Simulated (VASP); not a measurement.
# NaHF2 (R-3m) in VASP: notebook

Runs on NaHF2. Level: PBEsol+D3(BJ). Tasks: single point.

Everything below comes from runs of VASP 6.6.1. Logs are shortened: lines on timing, memory, paths and dates and some standing lists are left out, and cuts for length are marked.

## (1) The cell of the first run

Symmetry: R-3m, No. 166, trigonal system. Conventional cell: a = 3.428 Å, b = 3.428 Å, c = 13.707 Å, α = 90.00°, β = 90.00°, γ = 120.00°. Within 3.1 Å of Na (site symmetry -3m) lie 6 F at 2.29 Å and 6 H at 3.02 Å. Within 1.5 Å of H (site symmetry -3m) lie 2 F at 1.14 Å. Within 1.5 Å of F (site symmetry 3m) lie 1 H at 1.14 Å.

## (2) Single point, PBEsol+D3(BJ)

The input, INCAR:

```
SYSTEM = NaHF2
  PREC = Accurate
  ENCUT = 520
  EDIFF = 1E-7
  ISMEAR = 0
  SIGMA = 0.05
  LREAL = .False.
  LASPH = .True.
  NELM = 100
  ALGO = Normal
  ISIF = 2
  LWAVE = .False.
  LCHARG = .True.
  GGA = PS
  IVDW = 12
  LELF = .True.
  LVHAR = .True.
  NBANDS = 19
```

The input, KPOINTS:

```
regular mesh
0
Gamma
  9 9 9
  0 0 0
```

The input, POSCAR:

```
NaHF2
1.0
    1.7138837399      0.9895112386      4.5691544269
   -1.7138837399      0.9895112386      4.5691544269
    0.0000000000     -1.9790224772      4.5691544269
Na H F
1 1 2
Direct
    0.0000000000      0.0000000000      0.0000000000
    0.5000000000      0.5000000000      0.5000000000
    0.4168825606      0.4168825606      0.4168825606
    0.5831174394      0.5831174394      0.5831174394
```

Potentials or basis: VASP PAW PBE potentials, release 64 (Na_pv, H, F).

The run is started by

```
$ cat potpaw_PBE.64/Na_pv/POTCAR potpaw_PBE.64/H/POTCAR potpaw_PBE.64/F/POTCAR > POTCAR
$ mpirun -np 1 vasp_std > vasp.out
```

OUTCAR:

```text
SYSTEM = NaHF2
   PREC = Accurate
   ENCUT = 520
   EDIFF = 1E-7
   ISMEAR = 0
   LREAL = .False.
   LASPH = .True.
   NELM = 100
   ISIF = 2
   GGA = PS
   IVDW = 12
 IVDW          = 12

 ion  position               nearest neighbor table
   1  0.000  0.000  0.000-   4 2.29   4 2.29   3 2.29   3 2.29   4 2.29   3 2.29
   2  0.500  0.500  0.500-   3 1.14   4 1.14
   3  0.417  0.417  0.417-   2 1.14   1 2.29   1 2.29   1 2.29
   4  0.583  0.583  0.583-   2 1.14   1 2.29   1 2.29   1 2.29

  LATTYP: Found a trigonal (rhomboedric) cell.
 ALAT       =     4.9793274789
 COS(alpha) =     0.7630529352

  Lattice vectors:

 A1 = (   1.7138837399,   0.9895112386,   4.5691544269)
 A2 = (  -1.7138837399,   0.9895112386,   4.5691544269)
 A3 = (   0.0000000000,  -1.9790224772,   4.5691544269)

Analysis of symmetry for initial positions (statically):
=====================================================================
 Subroutine PRICEL returns:
 Original cell was already a primitive cell.

 Routine SETGRP: Setting up the symmetry group for a
 trigonal (rhombohedral) supercell.

 Subroutine GETGRP returns: Found 12 space group operations
 (whereof 12 operations were pure point group operations)
 out of a pool of 12 trial point group operations.

The static configuration has the point symmetry D_3d.

Analysis of symmetry for dynamics (positions and initial velocities):
=====================================================================
 Subroutine PRICEL returns:
 Original cell was already a primitive cell.

 Routine SETGRP: Setting up the symmetry group for a
 trigonal (rhombohedral) supercell.

 Subroutine GETGRP returns: Found 12 space group operations
 (whereof 12 operations were pure point group operations)
 out of a pool of 12 trial point group operations.

The dynamic configuration has the point symmetry D_3d.

 Subroutine INISYM returns: Found 12 space group operations
 (whereof 12 operations are pure point group operations),
 and found     1 'primitive' translations

----------------------------------------------------------------------------------------

                                     Primitive cell

  volume of cell :      46.4932

  direct lattice vectors                    reciprocal lattice vectors
     1.713883740  0.989511239  4.569154427     0.291735074  0.168433324  0.072952959
    -1.713883740  0.989511239  4.569154427    -0.291735074  0.168433324  0.072952959
     0.000000000 -1.979022477  4.569154427     0.000000000 -0.336866647  0.072952959

  length of vectors
     4.979327479  4.979327479  4.979327479     0.344675604  0.344675604  0.344675604

  position of ions in fractional coordinates (direct lattice)
     0.000000000  0.000000000  0.000000000
     0.500000000  0.500000000  0.500000000
     0.416882561  0.416882561  0.416882561
     0.583117439  0.583117439  0.583117439

  ion indices of the primitive-cell ions
   primitive index   ion index
                 1           1
                 2           2
                 3           3
                 4           4

----------------------------------------------------------------------------------------

 KPOINTS: regular mesh

Automatic generation of k-mesh.
 Grid dimensions read from file:
 generate k-points for:    9    9    9

 Generating k-lattice:

  Cartesian coordinates                     Fractional coordinates (reciprocal lattice)
     0.032415008  0.018714814  0.008105884     0.111111111  0.000000000  0.000000000
    -0.032415008  0.018714814  0.008105884     0.000000000  0.111111111  0.000000000
     0.000000000 -0.037429627  0.008105884     0.000000000  0.000000000  0.111111111

  Length of vectors
     0.038297289  0.038297289  0.038297289

  Shift w.r.t. Gamma in fractional coordinates (k-lattice)
     0.000000000  0.000000000  0.000000000

 Subroutine IBZKPT returns following result:
 ===========================================

 Found     85 irreducible k-points:

 Following reciprocal coordinates:
            Coordinates               Weight
  0.000000  0.000000  0.000000      1.000000
  0.111111  0.000000  0.000000      6.000000
  0.222222  0.000000  0.000000      6.000000
  0.333333 -0.000000  0.000000      6.000000
  0.444444  0.000000  0.000000      6.000000
  0.111111  0.111111  0.000000      6.000000
[... 16 lines left out ...]
 -0.333333  0.333333  0.000000      6.000000
  0.444444  0.444444 -0.000000      6.000000
 [... further k-points ...]
   k-points           NKPTS =     85   k-points in BZ     NKDIM =     85   number of bands    NBANDS=     19
   number of dos      NEDOS =    301   number of ions     NIONS =      4
   total plane-waves  NPLWV =  64000
   dimension x,y,z NGX =    40 NGY =   40 NGZ =   40
   dimension x,y,z NGXF=    80 NGYF=   80 NGZF=   80
   ions per type =               1   1   2
   NGX,Y,Z   is equivalent  to a cutoff of  13.35, 13.35, 13.35 a.u.
   NGXF,Y,Z  is equivalent  to a cutoff of  26.71, 26.71, 26.71 a.u.
 SYSTEM =  NaHF2
   PREC   = accura    normal or accurate (medium, high low for compatibility)
   ISTART =      0    job   : 0-new  1-cont  2-samecut
   ICHARG =      2    charge: 1-file 2-atom 10-const
   ISPIN  =      1    spin polarized calculation?
   LNONCOLLINEAR =      F non collinear calculations
   LSORBIT =      F    spin-orbit coupling
   LASPH  =      T    aspherical Exc in radial PAW
   ENCUT  =  520.0 eV  38.22 Ry    6.18 a.u.   9.26  9.26  9.26*2*pi/ulx,y,z
   NELM   =    100;   NELMIN=  2; NELMDL= -5     # of ELM steps
   EDIFF  = 0.1E-06   stopping-criterion for ELM
   LREAL  =      F    real-space projection
   EDIFFG = 0.1E-05   stopping-criterion for IOM
   NSW    =      0    number of steps for IOM
   IBRION =     -1    ionic relax: 0-MD 1-quasi-New 2-CG
   NFREE  =      0    steps in history (QN), initial steepest desc. (CG)
   ISIF   =      2    stress and relaxation
   ISYM   =      2    0-nonsym 1-usesym 2-fastsym
   POTIM  = 0.5000    time-step for ionic-motion
   TEBEG  =    0.0;   TEEND  =   0.0 temperature during run
   PSTRESS=    0.0 pullay stress
   NELECT =      22.0000    total number of electrons
   NUPDOWN=      -1.0000    fix difference up-down
   EMIN   =  10.00;   EMAX   =-10.00  energy-range for DOS
   EFERMI =   0.00;   METHOD = LEGACY
   ISMEAR =     0;   SIGMA  =   0.05  broadening in eV -4-tet -1-fermi 0-gaus
   EFERMI_NEDOS =   21; number of points for ismear=-14 and -15
   IALGO  =     38    algorithm
   IMIX   =      4    mixing-type and parameters
     AMIX     =   0.40;   BMIX     =  1.00
     AMIX_MAG =   1.60;   BMIX_MAG =  1.00
  volume/ion in A,a.u.               =      11.62        78.44
  Fermi-wavevector in a.u.,A,eV,Ry     =   1.275712  2.410746 22.142683  1.627441
  Thomas-Fermi vector in A             =   2.408409
   LORBIT       =      0    0 simple, 1 ext, 2 COOP (PROOUT), +10 PAW based schemes
   GGA     = PS    functional components
   LHFCALC =     F    Hartree Fock is set to
   AEXX    =    0.0000 exact exchange contribution
   IVDW    =    12    specifies the selected vdW correction
   LEPSILON=     F    determine dielectric tensor
   LRPA    =     F    only Hartree local field effects (RPA)
 non-spin polarized calculation
 Gauss-broadening in eV      SIGMA  =   0.05
  energy-cutoff  :      520.00
  volume of cell :       46.49
 maximum number of plane-waves:      1271
 NGX is ok and might be reduce to    40

 number of electron      22.0000004 magnetization

 Free energy of the ion-electron system (eV)
  ---------------------------------------------------
  ext. energy  EPLUGINS =         0.00000000
  ---------------------------------------------------
  free energy    TOTEN  =       -17.69685752 eV

  energy without entropy =      -17.69685752  energy(sigma->0) =      -17.69685752

 E-fermi :  -3.5053     XC(G=0):  -8.3223

 val. band max:       -3.8402954169   @ k =   0.4444   0.4444   0.4444
 cond. band min:       3.1424041756   @ k =   0.0000   0.0000   0.0000
 fundamental gap:      6.9826995925
 Fermi energy:        -3.5052970300

 k-point     1 :       0.0000    0.0000    0.0000
  band No.  band energies     occupation
      1     -24.2750      2.00000
      2     -23.1753      2.00000
      3     -22.0214      2.00000
      4     -22.0214      2.00000
      5     -21.8042      2.00000
      6      -8.8388      2.00000
[... 11 lines left out ...]
     18      17.6201      0.00000
     19      17.6201      0.00000

 k-point     2 :       0.1111    0.0000    0.0000
  band No.  band energies     occupation
      1     -24.2765      2.00000
      2     -23.1527      2.00000
      3     -22.0238      2.00000
      4     -22.0129      2.00000
      5     -21.8283      2.00000
      6      -8.7953      2.00000
[... 11 lines left out ...]
     18      16.6537      0.00000
     19      17.3388      0.00000

 k-point     3 :       0.2222    0.0000    0.0000
  band No.  band energies     occupation
      1     -24.2798      2.00000
      2     -23.0905      2.00000
      3     -22.0300      2.00000
      4     -21.9942      2.00000
      5     -21.8905      2.00000
      6      -8.6829      2.00000
[... 11 lines left out ...]
     18      15.6650      0.00000
     19      16.8735      0.00000

 k-point     4 :       0.3333   -0.0000    0.0000
  band No.  band energies     occupation
      1     -24.2836      2.00000
      2     -23.0102      2.00000
      3     -22.0370      2.00000
      4     -22.0076      2.00000
      5     -21.9364      2.00000
      6      -8.5503      2.00000
[... 407 lines left out ...]
     18      16.1784      0.00000
     19      16.9725      0.00000

 k-point    23 :      -0.3333    0.3333    0.0000
  band No.  band energies     occupation
      1     -24.1954      2.00000
      2     -23.1400      2.00000
      3     -22.0645      2.00000
      4     -21.9893      2.00000
      5     -21.8717      2.00000
      6      -8.3669      2.00000
[... 11 lines left out ...]
     18      15.9237      0.00000
     19      16.7612      0.00000

 k-point    24 :       0.4444    0.4444   -0.0000
  band No.  band energies     occupation
      1     -24.1264      2.00000
      2     -23.2827      2.00000
      3     -22.0665      2.00000
      4     -22.0418      2.00000
      5     -21.7526      2.00000
      6      -8.3400      2.00000
[... 11 lines left out ...]
     18      16.1746      0.00000
     19      16.6614      0.00000

 [... further k-points ...]

------------------------ aborting loop because EDIFF is reached ----------------------------------------

 Edisp (eV)   -0.28643

 E8    (eV) :    -0.1710

  FORCE on cell =-STRESS in cart. coord.  units (eV):
  Direction    XX          YY          ZZ          XY          YZ          ZX
  --------------------------------------------------------------------------------------
  -------------------------------------------------------------------------------------
  Total      -0.07089    -0.07089     0.14364     0.00000     0.00000     0.00000
  in kB      -2.44292    -2.44292     4.94977     0.00000     0.00000     0.00000
  external pressure =        0.02 kB  Pullay stress =        0.00 kB

 VOLUME and BASIS-vectors are now :
 -----------------------------------------------------------------------------
  energy-cutoff  :      520.00
  volume of cell :       46.49
      direct lattice vectors                 reciprocal lattice vectors
     1.713883740  0.989511239  4.569154427     0.291735074  0.168433324  0.072952959
    -1.713883740  0.989511239  4.569154427    -0.291735074  0.168433324  0.072952959
     0.000000000 -1.979022477  4.569154427     0.000000000 -0.336866647  0.072952959

 POSITION                                       TOTAL-FORCE (eV/Angst)
 -----------------------------------------------------------------------------------
      0.00000      0.00000      0.00000        -0.000000     -0.000000     -0.000000
      0.00000      0.00000      6.85373         0.000000      0.000000     -0.000000
      0.00000      0.00000      5.71440        -0.000000     -0.000000     -0.067381
      0.00000      0.00000      7.99306        -0.000000     -0.000000      0.067381
 -----------------------------------------------------------------------------------
    total drift:                               -0.000000     -0.000000     -0.000000

  FREE ENERGIE OF THE ION-ELECTRON SYSTEM (eV)
  ---------------------------------------------------
  free  energy   TOTEN  =       -17.9832900638 eV

  energy  without entropy=      -17.9832900638  energy(sigma->0) =      -17.98329006
```

It took 78 s on 1 thread of Intel Xeon 8481C, shared host; peak memory 0.27 GiB.

What came out:

| Property | Result |
| --- | --- |
| Free energy | -17.9833 eV |
| Pressure | 0.0 GPa |
| Largest force | 0.067 eV/Å |
| Band gap on the k mesh | 6.98 eV (least direct gap 7.16 eV) |
| Dispersion energy per atom | -0.072 eV |

Forces on the atoms (eV/Å):
```
Na   0.000  0.000  0.000
H    0.000  0.000  0.000
F    0.000  0.000 -0.067
F    0.000  0.000  0.067
```

Levels at points of the mesh, in eV from the valence-band top:
```
           k point  band 9  band 10  band 11  band 12  band 13  band 14
(0.00, 0.00, 0.00)   -0.24    -0.24    -0.18     6.98    13.32    14.58
```

Caveat: the PAW data sets were made with another functional, which shifts forces and pressure a little.

## (3) Single point, PBEsol+D3(BJ)

This run uses another cell than the first one, of 12.85 Å³/atom.

The input, INCAR:

```
SYSTEM = NaHF2
PREC = Accurate
ENCUT = 520
EDIFF = 1E-6
ISMEAR = 0
SIGMA = 0.05
LREAL = .FALSE.
LASPH = .TRUE.
NELM = 60
ALGO = Normal
ISIF = 2
LWAVE = .FALSE.
LCHARG = .FALSE.
GGA = PS
IVDW = 12
NBANDS = 19
```

The input, KPOINTS:

```
Automatic mesh
0
G
  9 9 9
  0 0 0
```

The input, POSCAR:

```
NaHF2
1.0
    1.6339000000      0.9433326048      5.5561000000
   -1.6339000000      0.9433326048      5.5561000000
    0.0000000000     -1.8866652097      5.5561000000
Na H F
1 1 2
Direct
    0.0000000000      0.0000000000      0.0000000000
    0.5000000000      0.5000000000      0.5000000000
    0.4168825606      0.4168825606      0.4168825606
    0.5831174394      0.5831174394      0.5831174394
```

Potentials or basis: VASP PAW PBE potentials, release 64 (Na_pv, H, F).

The run is started by

```
$ cat potpaw_PBE.64/Na_pv/POTCAR potpaw_PBE.64/H/POTCAR potpaw_PBE.64/F/POTCAR > POTCAR
$ mpirun -np 1 vasp_std > vasp.out
```

Run time: 2.9 min. Hardware: 1 thread of Intel Xeon 8481C, shared host; peak memory 0.35 GiB.

Results (log left out):

```
Free energy                : -16.8433 eV
Pressure                   : -10.7 GPa
Largest force              : 2.510 eV/Å
Band gap on the k mesh     : 5.50 eV (least direct gap 5.60 eV)
Dispersion energy per atom : -0.065 eV
```

Forces in eV/Å, atoms in the order of the input:
```
Na   0.000  0.000  0.000
H    0.000  0.000  0.000
F    0.000  0.000  2.510
F    0.000  0.000 -2.510
```

Stress tensor (GPa, compression positive):
```
  0.27   0.00   0.00
  0.00   0.27   0.00
  0.00   0.00 -32.51
```

Levels at points of the mesh, in eV from the valence-band top:
```csv
k point,band 8,band 9,band 10,band 11,band 12,band 13,band 14,band 15
"(0.00, 0.00, 0.00)",-0.14,-0.14,-0.10,-0.10,5.50,10.84,11.82,13.74
```

Caveat: the stress differs along the axes, from -33 to 0 GPa; the PAW data sets were made with another functional, which shifts forces and pressure a little.
